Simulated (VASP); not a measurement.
# GaN (P1) in VASP: single point with r2SCAN

Aim: the single point of GaN with r2SCAN.

Program: VASP 6.6.1. These are calculated values, not measurements. Logs are shortened: lines on timing, memory, paths and dates and some standing lists are left out, and cuts for length are marked.

## 1. The cell of the first run

The typed cell holds 4 atoms: a = 3.183 Å, b = 3.183 Å, c = 5.184 Å, α = 90.00°, β = 90.00°, γ = 120.00°.

## 2. Single point, r2SCAN (atoms moved at random)

Contents of POSCAR:

```
GaN
1.0
    3.1830984324      0.0000000000      0.0000000000
   -1.5915492162      2.7566441052      0.0000000000
    0.0000000000      0.0000000000      5.1835962357
Ga N
2 2
Direct
    0.3754734516      0.6174550805      1.0584724519
    0.6128997531      0.2989503087      0.5015793294
    0.3628245435      0.6788158056      0.3493004633
    0.6488022517      0.4047788052      0.8406477554
```

Contents of INCAR.step1:

```
SYSTEM = GaN
  PREC = Accurate
  ENCUT = 520
  ISMEAR = 0
  SIGMA = 0.05
  LREAL = .FALSE.
  LASPH = .TRUE.
  NELM = 60
  NBANDS = 26
  GGA = PE
  ALGO = Normal
  EDIFF = 1E-4
  LWAVE = .TRUE.
  LCHARG = .FALSE.
```

Contents of INCAR.step2:

```
SYSTEM = GaN
  PREC = Accurate
  ENCUT = 520
  EDIFF = 1E-7
  ISMEAR = 0
  SIGMA = 0.05
  LREAL = .FALSE.
  LASPH = .TRUE.
  NELM = 60
  ALGO = Normal
  ISIF = 2
  LWAVE = .FALSE.
  LCHARG = .TRUE.
  METAGGA = R2SCAN
  LMIXTAU = .TRUE.
  LELF = .TRUE.
  LVHAR = .TRUE.
  NBANDS = 26
  ISTART = 1
```

Contents of KPOINTS:

```
Automatic mesh
0
G
  12 12 4
  0 0 0
```

Potentials or basis: VASP PAW PBE potentials, release 64 (Ga_d, N).

Run with:

```bash
$ cat potpaw_PBE.64/Ga_d/POTCAR potpaw_PBE.64/N/POTCAR > POTCAR
$ cp INCAR.step1 INCAR
$ mpirun -np 1 vasp_std > vasp.out
$ cp INCAR.step2 INCAR
$ mpirun -np 1 vasp_std > vasp.out
```

OUTCAR:

```text
SYSTEM = GaN
   PREC = Accurate
   ENCUT = 520
   EDIFF = 1E-7
   ISMEAR = 0
   LREAL = .FALSE.
   LASPH = .TRUE.
   NELM = 60
   ISIF = 2
   METAGGA = R2SCAN
   ISTART = 1

 ion  position               nearest neighbor table
   1  0.375  0.617  0.058-   3 1.52   4 1.75   4 2.35   2 2.76
   2  0.613  0.299  0.502-   4 1.78   3 1.89   3 1.92   3 2.21   1 2.76
   3  0.363  0.679  0.349-   1 1.52   2 1.89   2 1.92   2 2.21
   4  0.649  0.405  0.841-   1 1.75   2 1.78   1 2.35

  LATTYP: Found a hexagonal cell.
 ALAT       =     3.1830984324
 C/A-ratio  =     1.6284750050

  Lattice vectors:

 A1 = (   3.1830984324,   0.0000000000,   0.0000000000)
 A2 = (  -1.5915492162,   2.7566441052,   0.0000000000)
 A3 = (   0.0000000000,   0.0000000000,   5.1835962357)

Analysis of symmetry for initial positions (statically):
=====================================================================
 Subroutine PRICEL returns:
 Original cell was already a primitive cell.

 Routine SETGRP: Setting up the symmetry group for a
 hexagonal supercell.

 Subroutine GETGRP returns: Found  1 space group operations
 (whereof  1 operations were pure point group operations)
 out of a pool of 24 trial point group operations.

The static configuration has the point symmetry C_1 .

Analysis of symmetry for dynamics (positions and initial velocities):
=====================================================================
 Subroutine PRICEL returns:
 Original cell was already a primitive cell.

 Routine SETGRP: Setting up the symmetry group for a
 hexagonal supercell.

 Subroutine GETGRP returns: Found  1 space group operations
 (whereof  1 operations were pure point group operations)
 out of a pool of 24 trial point group operations.

The dynamic configuration has the point symmetry C_1 .

 Subroutine INISYM returns: Found  1 space group operations
 (whereof  1 operations are pure point group operations),
 and found     1 'primitive' translations

----------------------------------------------------------------------------------------

                                     Primitive cell

  volume of cell :      45.4843

  direct lattice vectors                    reciprocal lattice vectors
     3.183098432  0.000000000  0.000000000     0.314159308  0.181379961  0.000000000
    -1.591549216  2.756644105  0.000000000     0.000000000  0.362759922  0.000000000
     0.000000000  0.000000000  5.183596236     0.000000000  0.000000000  0.192916260

  length of vectors
     3.183098432  3.183098432  5.183596236     0.362759922  0.362759922  0.192916260

  position of ions in fractional coordinates (direct lattice)
     0.375473452  0.617455081  0.058472452
     0.612899753  0.298950309  0.501579329
     0.362824543  0.678815806  0.349300463
     0.648802252  0.404778805  0.840647755

  ion indices of the primitive-cell ions
   primitive index   ion index
                 1           1
                 2           2
                 3           3
                 4           4

----------------------------------------------------------------------------------------

 KPOINTS: Automatic mesh

Automatic generation of k-mesh.
 Grid dimensions read from file:
 generate k-points for:   12   12    4

 Generating k-lattice:

  Cartesian coordinates                     Fractional coordinates (reciprocal lattice)
     0.026179942  0.015114997  0.000000000     0.083333333  0.000000000  0.000000000
     0.000000000  0.030229993  0.000000000     0.000000000  0.083333333  0.000000000
     0.000000000  0.000000000  0.048229065     0.000000000  0.000000000  0.250000000

  Length of vectors
     0.030229993  0.030229993  0.048229065

  Shift w.r.t. Gamma in fractional coordinates (k-lattice)
     0.000000000  0.000000000  0.000000000

 Subroutine IBZKPT returns following result:
 ===========================================

 Found    292 irreducible k-points:

 Following reciprocal coordinates:
            Coordinates               Weight
  0.000000  0.000000  0.000000      1.000000
  0.083333  0.000000  0.000000      2.000000
  0.000000  0.083333  0.000000      2.000000
 -0.083333  0.083333  0.000000      2.000000
  0.166667  0.000000  0.000000      2.000000
  0.000000  0.166667  0.000000      2.000000
[... 16 lines left out ...]
  0.166667  0.083333  0.000000      2.000000
 -0.083333  0.250000  0.000000      2.000000
 [... further k-points ...]
   k-points           NKPTS =    292   k-points in BZ     NKDIM =    292   number of bands    NBANDS=     26
   number of dos      NEDOS =    301   number of ions     NIONS =      4
   total plane-waves  NPLWV =  23040
   dimension x,y,z NGX =    24 NGY =   24 NGZ =   40
   dimension x,y,z NGXF=    48 NGYF=   48 NGZF=   80
   ions per type =               2   2
   NGX,Y,Z   is equivalent  to a cutoff of  12.53, 12.53, 12.83 a.u.
   NGXF,Y,Z  is equivalent  to a cutoff of  25.07, 25.07, 25.66 a.u.
 SYSTEM =  GaN
   PREC   = accura    normal or accurate (medium, high low for compatibility)
   ISTART =      1    job   : 0-new  1-cont  2-samecut
   ICHARG =      0    charge: 1-file 2-atom 10-const
   ISPIN  =      1    spin polarized calculation?
   LNONCOLLINEAR =      F non collinear calculations
   LSORBIT =      F    spin-orbit coupling
   LASPH  =      T    aspherical Exc in radial PAW
   ENCUT  =  520.0 eV  38.22 Ry    6.18 a.u.   5.92  5.92  9.64*2*pi/ulx,y,z
   NELM   =     60;   NELMIN=  2; NELMDL=  0     # of ELM steps
   EDIFF  = 0.1E-06   stopping-criterion for ELM
   LREAL  =      F    real-space projection
   EDIFFG = 0.1E-05   stopping-criterion for IOM
   NSW    =      0    number of steps for IOM
   IBRION =     -1    ionic relax: 0-MD 1-quasi-New 2-CG
   NFREE  =      0    steps in history (QN), initial steepest desc. (CG)
   ISIF   =      2    stress and relaxation
   ISYM   =      2    0-nonsym 1-usesym 2-fastsym
   POTIM  = 0.5000    time-step for ionic-motion
   TEBEG  =    0.0;   TEEND  =   0.0 temperature during run
   PSTRESS=    0.0 pullay stress
   NELECT =      36.0000    total number of electrons
   NUPDOWN=      -1.0000    fix difference up-down
   EMIN   =  10.00;   EMAX   =-10.00  energy-range for DOS
   EFERMI =   0.00;   METHOD = LEGACY
   ISMEAR =     0;   SIGMA  =   0.05  broadening in eV -4-tet -1-fermi 0-gaus
   EFERMI_NEDOS =   21; number of points for ismear=-14 and -15
   IALGO  =     38    algorithm
   IMIX   =      4    mixing-type and parameters
     AMIX     =   0.40;   BMIX     =  1.00
     AMIX_MAG =   1.60;   BMIX_MAG =  1.00
  volume/ion in A,a.u.               =      11.37        76.74
  Fermi-wavevector in a.u.,A,eV,Ry     =   1.514334  2.861676 31.200984  2.293208
  Thomas-Fermi vector in A             =   2.624005
   LORBIT       =      0    0 simple, 1 ext, 2 COOP (PROOUT), +10 PAW based schemes
   METAGGA = R2SCAN    functional components
   LHFCALC =     F    Hartree Fock is set to
   AEXX    =    0.0000 exact exchange contribution
   IVDW    =     0    specifies the selected vdW correction
   LEPSILON=     F    determine dielectric tensor
   LRPA    =     F    only Hartree local field effects (RPA)
 non-spin polarized calculation
 Gauss-broadening in eV      SIGMA  =   0.05
  energy-cutoff  :      520.00
  volume of cell :       45.48
 maximum number of plane-waves:      1248
   NGX = 11   NGY = 11   NGZ = 19

 number of electron      35.9999999 magnetization

 Free energy of the ion-electron system (eV)
  ---------------------------------------------------
  ext. energy  EPLUGINS =         0.00000000
  ---------------------------------------------------
  free energy    TOTEN  =       -39.79142574 eV

  energy without entropy =      -39.79142574  energy(sigma->0) =      -39.79142574

 E-fermi :   6.5458     XC(G=0): -12.6045

 val. band max:        6.2994253474   @ k =   0.0000   0.0000   0.5000
 cond. band min:       7.1455956345   @ k =   0.0000   0.0000   0.0000
 fundamental gap:      0.8461702871
 Fermi energy:         6.5457655903

 k-point     1 :       0.0000    0.0000    0.0000
  band No.  band energies     occupation
      1     -13.5724      2.00000
      2     -10.5774      2.00000
      3      -9.4673      2.00000
      4      -9.3750      2.00000
      5      -9.2362      2.00000
      6      -9.0703      2.00000
[... 18 lines left out ...]
     25      17.7038      0.00000
     26      19.6215      0.00000

 k-point     2 :       0.0833    0.0000    0.0000
  band No.  band energies     occupation
      1     -13.5315      2.00000
      2     -10.5618      2.00000
      3      -9.4630      2.00000
      4      -9.3795      2.00000
      5      -9.2240      2.00000
      6      -9.0675      2.00000
[... 18 lines left out ...]
     25      17.8096      0.00000
     26      19.4496      0.00000

 k-point     3 :       0.0000    0.0833    0.0000
  band No.  band energies     occupation
      1     -13.5287      2.00000
      2     -10.5634      2.00000
      3      -9.4623      2.00000
      4      -9.3665      2.00000
      5      -9.2291      2.00000
      6      -9.0784      2.00000
[... 18 lines left out ...]
     25      17.7540      0.00000
     26      19.3061      0.00000

 k-point     4 :      -0.0833    0.0833    0.0000
  band No.  band energies     occupation
      1     -13.5273      2.00000
      2     -10.5672      2.00000
      3      -9.4652      2.00000
      4      -9.3695      2.00000
      5      -9.2154      2.00000
      6      -9.0772      2.00000
[... 18 lines left out ...]
     25      17.5478      0.00000
     26      19.0050      0.00000

 k-point     5 :       0.1667    0.0000    0.0000
  band No.  band energies     occupation
      1     -13.4202      2.00000
      2     -10.5206      2.00000
      3      -9.4537      2.00000
      4      -9.3873      2.00000
      5      -9.2008      2.00000
      6      -9.0844      2.00000
[... 18 lines left out ...]
     25      17.8033      0.00000
     26      18.9365      0.00000

 k-point     6 :       0.0000    0.1667    0.0000
  band No.  band energies     occupation
      1     -13.4095      2.00000
      2     -10.5259      2.00000
      3      -9.4526      2.00000
      4      -9.3460      2.00000
      5      -9.2098      2.00000
      6      -9.1001      2.00000
[... 427 lines left out ...]
 k-point    21 :      -0.0833    0.1667    0.0000
  band No.  band energies     occupation
      1     -13.4422      2.00000
      2     -10.5460      2.00000
      3      -9.4620      2.00000
      4      -9.3427      2.00000
      5      -9.1979      2.00000
      6      -9.0937      2.00000
[... 18 lines left out ...]
     25      17.2546      0.00000
     26      19.1059      0.00000

 k-point    22 :      -0.1667    0.0833    0.0000
  band No.  band energies     occupation
      1     -13.4498      2.00000
      2     -10.5423      2.00000
      3      -9.4596      2.00000
      4      -9.3776      2.00000
      5      -9.1905      2.00000
      6      -9.0831      2.00000
[... 18 lines left out ...]
     25      17.4317      0.00000
     26      19.1788      0.00000

 k-point    23 :       0.1667    0.0833    0.0000
  band No.  band energies     occupation
      1     -13.3230      2.00000
      2     -10.4813      2.00000
      3      -9.4436      2.00000
      4      -9.3814      2.00000
      5      -9.2033      2.00000
      6      -9.0923      2.00000
[... 18 lines left out ...]
     25      17.7340      0.00000
     26      19.0417      0.00000

 k-point    24 :      -0.0833    0.2500    0.0000
  band No.  band energies     occupation
      1     -13.2994      2.00000
      2     -10.5053      2.00000
      3      -9.4557      2.00000
      4      -9.3153      2.00000
      5      -9.1855      2.00000
      6      -9.1077      2.00000
[... 18 lines left out ...]
     25      17.2621      0.00000
     26      19.0414      0.00000

 [... further k-points ...]

------------------------ aborting loop because EDIFF is reached ----------------------------------------

  FORCE on cell =-STRESS in cart. coord.  units (eV):
  Direction    XX          YY          ZZ          XY          YZ          ZX
  --------------------------------------------------------------------------------------
  -------------------------------------------------------------------------------------
  Total        2.0164213      1.6094496     23.8761478     -1.9741300      3.6750325     -3.0960451
  in kB       71.0280560     56.6925544    841.0327464    -69.5383531    129.4523173   -109.0575988
  external PRESSURE =     322.9177856 kB  Pullay stress =       0.0000000 kB

 VOLUME and BASIS-vectors are now :
 -----------------------------------------------------------------------------
  energy-cutoff  :      520.00
  volume of cell :       45.48
      direct lattice vectors                 reciprocal lattice vectors
     3.183098432  0.000000000  0.000000000     0.314159308  0.181379961  0.000000000
    -1.591549216  2.756644105  0.000000000     0.000000000  0.362759922  0.000000000
     0.000000000  0.000000000  5.183596236     0.000000000  0.000000000  0.192916260

 POSITION                                       TOTAL-FORCE (eV/Angst)
 -----------------------------------------------------------------------------------
      0.21246      1.70210      0.30310        -1.378101     -0.128428    -16.576068
      1.47513      0.82410      2.59998         0.963463      0.477437      0.833911
      0.07454      1.87125      1.81063        -2.296591      0.877639     13.522400
      1.42098      1.11583      4.35758         2.711229     -1.226649      2.219756
 -----------------------------------------------------------------------------------
    total drift:                               -0.026589      0.006293      0.009607

  FREE ENERGIE OF THE ION-ELECTRON SYSTEM (eV)
  ---------------------------------------------------
  free  energy   TOTEN  =       -39.7914257382 eV

  energy  without entropy=      -39.7914257382  energy(sigma->0) =      -39.79142574
```

It took 21 min on 1 thread of Intel Xeon 8259CL, shared host; peak memory 0.39 GiB.

What came out:

```
Free energy            : -39.7914 eV
Pressure               : 32.3 GPa
Largest force          : 16.634 eV/Å
Band gap on the k mesh : 0.85 eV (least direct gap 0.86 eV)
```

Forces on the atoms (eV/Å):
```
Ga   -1.378  -0.128 -16.576
Ga    0.963   0.477   0.834
N    -2.297   0.878  13.522
N     2.711  -1.227   2.220
```

Levels at points of the mesh, in eV from the valence-band top:
```csv
k point,band 15,band 16,band 17,band 18,band 19,band 20,band 21,band 22
"(0.00, 0.00, 0.00)",-2.91,-2.27,-0.28,-0.02,0.85,4.20,8.06,8.97
"(0.50, 0.00, 0.00)",-4.67,-4.50,-3.92,-0.81,3.30,3.51,5.12,7.51
"(0.00, 0.50, 0.00)",-4.72,-4.12,-3.87,-0.95,3.47,3.95,4.93,7.42
"(0.50, 0.50, 0.00)",-5.94,-4.59,-4.30,-0.73,3.79,5.59,5.97,7.42
"(0.00, 0.00, 0.50)",-3.43,-2.72,-0.65,0.00,2.64,4.14,7.84,8.35
"(0.50, 0.00, 0.50)",-4.69,-4.16,-3.12,-1.05,2.81,3.46,5.88,6.87
"(0.00, 0.50, 0.50)",-4.46,-3.85,-3.04,-1.32,2.99,3.57,6.08,6.78
"(0.50, 0.50, 0.50)",-4.37,-3.67,-2.76,-1.25,2.68,3.12,7.07,8.40
```

Caveat: the cell differs from its parent crystal (atoms moved at random); the cell stands under pressure; the PAW data sets were made with another functional, which shifts forces and pressure a little. A k mesh can miss the band edges.
